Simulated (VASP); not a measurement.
# Ir (Fm-3m) in VASP: single point with PBE

Aim: the single point of Ir with PBE.

All numbers are computed with VASP 6.6.1; they aren't measurements. Logs are shortened: lines on timing, memory, paths and dates and some standing lists are left out, and cuts for length are marked.

## Step 1: The cell of the first run

Symmetry: Fm-3m, No. 225, cubic system. Conventional cell: a = 3.871 Å, b = 3.871 Å, c = 3.871 Å, α = 90.00°, β = 90.00°, γ = 90.00°. Ir (site symmetry m-3m) has 12 Ir at 2.74 Å within 3.6 Å.

## Step 2: Single point, PBE

INCAR

```
SYSTEM = Ir
  PREC = Accurate
  ENCUT = 500
  EDIFF = 1E-6
  ISMEAR = -1
  SIGMA = 0.05
  LREAL = .False.
  LASPH = .True.
  NELM = 120
  ALGO = Normal
  ISIF = 2
  LWAVE = .False.
  LCHARG = .True.
  GGA = PE
  LELF = .True.
  LVHAR = .True.
  NBANDS = 10
  GGA_COMPAT = .False.
```

KPOINTS

```
regular mesh
0
Gamma
  18 18 18
  0 0 0
```

POSCAR

```
Ir
1.0
    0.0000000000      1.9353516835      1.9353516835
    1.9353516835      0.0000000000      1.9353516835
    1.9353516835      1.9353516835      0.0000000000
Ir
1
Direct
    0.0000000000      0.0000000000      0.0000000000
```

Potentials or basis: VASP PAW PBE potentials, release 64 (Ir).

On the command line:

```
$ cat potpaw_PBE.64/Ir/POTCAR > POTCAR
$ mpirun -np 1 vasp_std > vasp.out
```

OUTCAR:

```text
SYSTEM = Ir
   PREC = Accurate
   ENCUT = 500
   EDIFF = 1E-6
   ISMEAR = -1
   LREAL = .False.
   LASPH = .True.
   NELM = 120
   ISIF = 2
   GGA = PE

 ion  position               nearest neighbor table
   1  0.000  0.000  0.000-

  LATTYP: Found a face centered cubic cell.
 ALAT       =     3.8707033670

  Lattice vectors:

 A1 = (   0.0000000000,   1.9353516835,   1.9353516835)
 A2 = (   1.9353516835,   0.0000000000,   1.9353516835)
 A3 = (   1.9353516835,   1.9353516835,   0.0000000000)

Analysis of symmetry for initial positions (statically):
=====================================================================
 Subroutine PRICEL returns:
 Original cell was already a primitive cell.

 Routine SETGRP: Setting up the symmetry group for a
 face centered cubic supercell.

 Subroutine GETGRP returns: Found 48 space group operations
 (whereof 48 operations were pure point group operations)
 out of a pool of 48 trial point group operations.

The static configuration has the point symmetry O_h .

Analysis of symmetry for dynamics (positions and initial velocities):
=====================================================================
 Subroutine PRICEL returns:
 Original cell was already a primitive cell.

 Routine SETGRP: Setting up the symmetry group for a
 face centered cubic supercell.

 Subroutine GETGRP returns: Found 48 space group operations
 (whereof 48 operations were pure point group operations)
 out of a pool of 48 trial point group operations.

The dynamic configuration has the point symmetry O_h .

 Subroutine INISYM returns: Found 48 space group operations
 (whereof 48 operations are pure point group operations),
 and found     1 'primitive' translations

----------------------------------------------------------------------------------------

                                     Primitive cell

  volume of cell :      14.4981

  direct lattice vectors                    reciprocal lattice vectors
     0.000000000  1.935351683  1.935351683    -0.258350978  0.258350978  0.258350978
     1.935351683  0.000000000  1.935351683     0.258350978 -0.258350978  0.258350978
     1.935351683  1.935351683  0.000000000     0.258350978  0.258350978 -0.258350978

  length of vectors
     2.737000599  2.737000599  2.737000599     0.447477020  0.447477020  0.447477020

  position of ions in fractional coordinates (direct lattice)
     0.000000000  0.000000000  0.000000000

  ion indices of the primitive-cell ions
   primitive index   ion index
                 1           1

----------------------------------------------------------------------------------------

 KPOINTS: regular mesh

Automatic generation of k-mesh.
 Grid dimensions read from file:
 generate k-points for:   18   18   18

 Generating k-lattice:

  Cartesian coordinates                     Fractional coordinates (reciprocal lattice)
    -0.014352832  0.014352832  0.014352832     0.055555556  0.000000000  0.000000000
     0.014352832 -0.014352832  0.014352832     0.000000000  0.055555556  0.000000000
     0.014352832  0.014352832 -0.014352832     0.000000000  0.000000000  0.055555556

  Length of vectors
     0.024859834  0.024859834  0.024859834

  Shift w.r.t. Gamma in fractional coordinates (k-lattice)
     0.000000000  0.000000000  0.000000000

 Subroutine IBZKPT returns following result:
 ===========================================

 Found    195 irreducible k-points:

 Following reciprocal coordinates:
            Coordinates               Weight
  0.000000  0.000000  0.000000      1.000000
  0.055556  0.000000  0.000000      8.000000
  0.111111  0.000000  0.000000      8.000000
  0.166667  0.000000  0.000000      8.000000
  0.222222  0.000000  0.000000      8.000000
  0.277778  0.000000  0.000000      8.000000
[... 16 lines left out ...]
 -0.277778  0.055556  0.000000     24.000000
 -0.222222  0.055556  0.000000     24.000000
 [... further k-points ...]
   k-points           NKPTS =    195   k-points in BZ     NKDIM =    195   number of bands    NBANDS=     10
   number of dos      NEDOS =    301   number of ions     NIONS =      1
   total plane-waves  NPLWV =   8000
   dimension x,y,z NGX =    20 NGY =   20 NGZ =   20
   dimension x,y,z NGXF=    40 NGYF=   40 NGZF=   40
   ions per type =               1
   NGX,Y,Z   is equivalent  to a cutoff of  12.15, 12.15, 12.15 a.u.
   NGXF,Y,Z  is equivalent  to a cutoff of  24.30, 24.30, 24.30 a.u.
 SYSTEM =  Ir
   PREC   = accura    normal or accurate (medium, high low for compatibility)
   ISTART =      0    job   : 0-new  1-cont  2-samecut
   ICHARG =      2    charge: 1-file 2-atom 10-const
   ISPIN  =      1    spin polarized calculation?
   LNONCOLLINEAR =      F non collinear calculations
   LSORBIT =      F    spin-orbit coupling
   LASPH  =      T    aspherical Exc in radial PAW
   ENCUT  =  500.0 eV  36.75 Ry    6.06 a.u.   4.99  4.99  4.99*2*pi/ulx,y,z
   NELM   =    120;   NELMIN=  2; NELMDL= -5     # of ELM steps
   EDIFF  = 0.1E-05   stopping-criterion for ELM
   LREAL  =      F    real-space projection
   EDIFFG = 0.1E-04   stopping-criterion for IOM
   NSW    =      0    number of steps for IOM
   IBRION =     -1    ionic relax: 0-MD 1-quasi-New 2-CG
   NFREE  =      0    steps in history (QN), initial steepest desc. (CG)
   ISIF   =      2    stress and relaxation
   ISYM   =      2    0-nonsym 1-usesym 2-fastsym
   POTIM  = 0.5000    time-step for ionic-motion
   TEBEG  =    0.0;   TEEND  =   0.0 temperature during run
   PSTRESS=    0.0 pullay stress
   NELECT =       9.0000    total number of electrons
   NUPDOWN=      -1.0000    fix difference up-down
   EMIN   =  10.00;   EMAX   =-10.00  energy-range for DOS
   EFERMI =   0.00;   METHOD = LEGACY
   ISMEAR =    -1;   SIGMA  =   0.05  broadening in eV -4-tet -1-fermi 0-gaus
   EFERMI_NEDOS =   21; number of points for ismear=-14 and -15
   IALGO  =     38    algorithm
   IMIX   =      4    mixing-type and parameters
     AMIX     =   0.40;   BMIX     =  1.00
     AMIX_MAG =   1.60;   BMIX_MAG =  1.00
  volume/ion in A,a.u.               =      14.50        97.84
  Fermi-wavevector in a.u.,A,eV,Ry     =   1.396537  2.639072 26.535654  1.950316
  Thomas-Fermi vector in A             =   2.519881
   LORBIT       =      0    0 simple, 1 ext, 2 COOP (PROOUT), +10 PAW based schemes
   GGA     = PE    functional components
   LHFCALC =     F    Hartree Fock is set to
   AEXX    =    0.0000 exact exchange contribution
   IVDW    =     0    specifies the selected vdW correction
   LEPSILON=     F    determine dielectric tensor
   LRPA    =     F    only Hartree local field effects (RPA)
 non-spin polarized calculation
  energy-cutoff  :      500.00
  volume of cell :       14.50
 maximum number of plane-waves:       380
   NGX =  9   NGY =  9   NGZ =  9

 number of electron       9.0000000 magnetization

 Free energy of the ion-electron system (eV)
  ---------------------------------------------------
  ext. energy  EPLUGINS =         0.00000000
  ---------------------------------------------------
  free energy    TOTEN  =        -8.85531783 eV

  energy without entropy =       -8.84677281  energy(sigma->0) =       -8.85104532

 E-fermi :  10.0122     XC(G=0): -13.8425

 val. band max:        9.9976640687   @ k =  -0.3333   0.3333   0.0000
 cond. band min:      10.0139017062   @ k =   0.5000   0.2222   0.1111
 fundamental gap:      0.0162376375
 Fermi energy:        10.0122130101

 k-point     1 :       0.0000    0.0000    0.0000
  band No.  band energies     occupation
      1      -0.8714      2.00000
      2       6.2431      2.00000
      3       6.2431      2.00000
      4       6.2431      2.00000
      5       8.8288      2.00000
      6       8.8288      2.00000
      7      24.3571      0.00000
      8      29.7980      0.00000
      9      29.7980      0.00000
     10      29.7980      0.00000

 k-point     2 :       0.0556    0.0000    0.0000
  band No.  band energies     occupation
      1      -0.7373      2.00000
      2       6.1723      2.00000
      3       6.3011      2.00000
      4       6.3011      2.00000
      5       8.7917      2.00000
      6       8.7917      2.00000
      7      24.5866      0.00000
      8      29.0600      0.00000
      9      30.0160      0.00000
     10      30.0160      0.00000

 k-point     3 :       0.1111    0.0000    0.0000
  band No.  band energies     occupation
      1      -0.3484      2.00000
      2       5.9901      2.00000
      3       6.4530      2.00000
      4       6.4530      2.00000
      5       8.7112      2.00000
      6       8.7112      2.00000
      7      25.2164      0.00000
      8      27.6098      0.00000
      9      30.6492      0.00000
     10      30.6492      0.00000

 k-point     4 :       0.1667    0.0000    0.0000
  band No.  band energies     occupation
      1       0.2491      2.00000
      2       5.7828      2.00000
      3       6.6236      2.00000
      4       6.6236      2.00000
      5       8.6817      2.00000
      6       8.6817      2.00000
      7      25.8921      0.00000
      8      26.2095      0.00000
      9      31.6354      0.00000
     10      31.6354      0.00000

 k-point     5 :       0.2222    0.0000    0.0000
  band No.  band energies     occupation
      1       0.9558      2.00000
      2       5.6900      2.00000
      3       6.6948      2.00000
      4       6.6948      2.00000
      5       8.8385      2.00000
      6       8.8385      2.00000
      7      24.4596      0.00000
      8      26.6567      0.00000
      9      32.8430      0.00000
     10      32.8430      0.00000

 k-point     6 :       0.2778    0.0000    0.0000
  band No.  band energies     occupation
      1       1.5945      2.00000
      2       5.9082      2.00000
      3       6.6166      2.00000
      4       6.6166      2.00000
      5       9.2317      2.00000
      6       9.2317      2.00000
      7      22.8413      0.00000
      8      26.3496      0.00000
      9      33.5532      0.00000
     10      33.5549      0.00000

 k-point     7 :       0.3333    0.0000    0.0000
  band No.  band energies     occupation
      1       1.9840      2.00000
      2       6.4569      2.00000
      3       6.4569      2.00000
      4       6.6004      2.00000
      5       9.7659      1.98560
      6       9.7659      1.98560
      7      21.0732      0.00000
      8      25.4243      0.00000
      9      32.2630      0.00000
     10      32.2630      0.00000

 k-point     8 :       0.3889    0.0000    0.0000
  band No.  band energies     occupation
      1       2.1242      2.00000
      2       6.2968      2.00000
      3       6.2968      2.00000
      4       7.6801      2.00000
      5      10.2986      0.00649
      6      10.2986      0.00649
      7      19.2328      0.00000
      8      24.5810      0.00000
      9      30.8500      0.00000
     10      30.8500      0.00000

 k-point     9 :       0.4444    0.0000    0.0000
  band No.  band energies     occupation
      1       2.1451      2.00000
      2       6.1850      2.00000
      3       6.1850      2.00000
      4       8.7796      2.00000
      5      10.6931      0.00000
      6      10.6931      0.00000
      7      17.6694      0.00000
      8      24.0645      0.00000
      9      29.8985      0.00000
     10      29.8985      0.00000
[... 118 lines left out ...]
 k-point    19 :       0.5000    0.0556    0.0000
  band No.  band energies     occupation
      1       2.2543      2.00000
      2       6.0407      2.00000
      3       6.2487      2.00000
      4       8.6845      2.00000
      5      10.8482      0.00000
      6      11.4113      0.00000
      7      17.0270      0.00000
      8      24.1336      0.00000
      9      29.3905      0.00000
     10      29.4127      0.00000

 k-point    20 :      -0.4444    0.0556    0.0000
  band No.  band energies     occupation
      1       2.2571      2.00000
      2       6.0687      2.00000
      3       6.2478      2.00000
      4       8.5749      2.00000
      5      10.6532      0.00001
      6      11.4262      0.00000
      7      17.2732      0.00000
      8      24.1883      0.00000
      9      29.1780      0.00000
     10      29.8500      0.00000

 k-point    21 :      -0.3889    0.0556    0.0000
  band No.  band energies     occupation
      1       2.2541      2.00000
      2       6.1759      2.00000
      3       6.3260      2.00000
      4       7.7582      2.00000
      5      10.2095      0.03792
      6      11.0332      0.00000
      7      18.6592      0.00000
      8      24.5684      0.00000
      9      29.5708      0.00000
     10      30.9065      0.00000

 k-point    22 :      -0.3333    0.0556    0.0000
  band No.  band energies     occupation
      1       2.1717      2.00000
      2       6.3351      2.00000
      3       6.4706      2.00000
      4       6.7321      2.00000
      5       9.6235      1.99916
      6      10.4890      0.00014
      7      20.5011      0.00000
      8      25.2775      0.00000
      9      30.4258      0.00000
     10      32.4812      0.00000

 k-point    23 :      -0.2778    0.0556    0.0000
  band No.  band energies     occupation
      1       1.8757      2.00000
      2       5.9247      2.00000
      3       6.5425      2.00000
      4       6.6460      2.00000
      5       9.0244      2.00000
      6       9.9020      1.80119
      7      22.3568      0.00000
      8      26.2056      0.00000
      9      31.4337      0.00000
     10      33.5790      0.00000

 k-point    24 :      -0.2222    0.0556    0.0000
  band No.  band energies     occupation
      1       1.3007      2.00000
      2       5.5984      2.00000
      3       6.6845      2.00000
      4       6.7735      2.00000
      5       8.5577      2.00000
      6       9.3820      1.99999
      7      24.0402      0.00000
      8      26.8142      0.00000
      9      31.7718      0.00000
     10      33.0098      0.00000

 [... further k-points ...]
[... 5 lines left out ...]
  --------------------------------------------------------------------------------------
  -------------------------------------------------------------------------------------
  Total        0.0425307      0.0425307      0.0425307     -0.0000000      0.0000000      0.0000000
  in kB        4.7000601      4.7000601      4.7000601     -0.0000000      0.0000000      0.0000000
  external PRESSURE =       4.7000601 kB  Pullay stress =       0.0000000 kB

 VOLUME and BASIS-vectors are now :
 -----------------------------------------------------------------------------
  energy-cutoff  :      500.00
  volume of cell :       14.50
      direct lattice vectors                 reciprocal lattice vectors
     0.000000000  1.935351683  1.935351683    -0.258350978  0.258350978  0.258350978
     1.935351683  0.000000000  1.935351683     0.258350978 -0.258350978  0.258350978
     1.935351683  1.935351683  0.000000000     0.258350978  0.258350978 -0.258350978

 POSITION                                       TOTAL-FORCE (eV/Angst)
 -----------------------------------------------------------------------------------
      0.00000      0.00000      0.00000         0.000000      0.000000      0.000000
 -----------------------------------------------------------------------------------
    total drift:                                0.000000     -0.000000     -0.000000

  FREE ENERGIE OF THE ION-ELECTRON SYSTEM (eV)
  ---------------------------------------------------
  free  energy   TOTEN  =        -8.8553178277 eV

  energy  without entropy=       -8.8467728139  energy(sigma->0) =       -8.85104532
```

It used 18 s of CPU time on 1 thread of Intel(R) Xeon(R) Processor (Emerald Rapids), with other jobs on the host.

Results:

| Item | Value |
| --- | --- |
| Free energy | -8.8553 eV |
| Pressure | 0.5 GPa |
| Band gap on the k mesh | zero (an odd number of electrons rules out a gap without spin polarisation) |

Caveat: spin-orbit coupling is left out, which moves the levels of the heavy elements.
